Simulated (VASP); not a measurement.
Wanted: the native input for a VASP 6.6.1 run.

| Property | Result |
| --- | --- |
| Task | single point |
| Functional | LDA |
| Potentials or basis | VASP PAW LDA potentials, release 64 (Zr_sv, Os) |
| Cutoff | 520 eV |
| k mesh | 13 × 13 × 13 |
| Occupations | fermi-dirac, width 0.03 eV |
| Spin | no spin polarisation |
| Dipole correction | no |
| Further INCAR settings | ALGO = Normal; EDIFF = 1e-06; NBANDS = 17 |

The structure of ZrOs lies in POSCAR:

```
ZrOs
1.0
    3.2630000000     -0.0326300000     -0.0326300000
   -0.0326300000      3.2630000000     -0.0326300000
   -0.0326300000     -0.0326300000      3.2630000000
Zr Os
1 1
Direct
    0.5000000000      0.5000000000      0.5000000000
    0.0000000000      0.0000000000      0.0000000000
```

This cell differs from its parent crystal: equal xy, yz and zx shear strains of -2 %.

These files were run (other wordings do the same):

INCAR

```
PREC     = Accurate       # precision mode
ENCUT    = 520            # plane-wave cutoff, eV
EDIFF    = 1E-6           # SCF threshold, eV
ISMEAR   = -1             # smearing method
SIGMA    = 0.03           # smearing width, eV
LREAL    = F              # projectors in reciprocal space
LASPH    = T              # aspherical terms in the spheres
NELM     = 100            # most SCF steps
ALGO     = Normal         # electronic algorithm
ISIF     = 2              # what is computed and relaxed
LWAVE    = F              # write WAVECAR
LCHARG   = F              # write CHGCAR
GGA      = CA             # functional
NBANDS   = 17             # bands
```

KPOINTS

```
Automatic mesh
0
Gamma
  13 13 13
```

Potentials or basis: VASP PAW LDA potentials, release 64 (Zr_sv, Os).

Command:

```console
$ cat potpaw_LDA.64/Zr_sv/POTCAR potpaw_LDA.64/Os/POTCAR > POTCAR
$ mpirun -np 1 vasp_std > vasp.out
```

Results of the run:

| Item | Value |
| --- | --- |
| Pressure | -6.9 GPa |
| Band gap on the k mesh | zero (bands 10 and 11 overlap by 1.05 eV) |

Caveat: the cell differs from its parent crystal (equal xy, yz and zx shear strains of -2 %); the cell stands under tension; spin-orbit coupling is left out, which moves the levels of the heavy elements.

Run time: 31 s on 1 thread of Intel Xeon 8481C, on a shared host, peak memory 0.25 GiB.
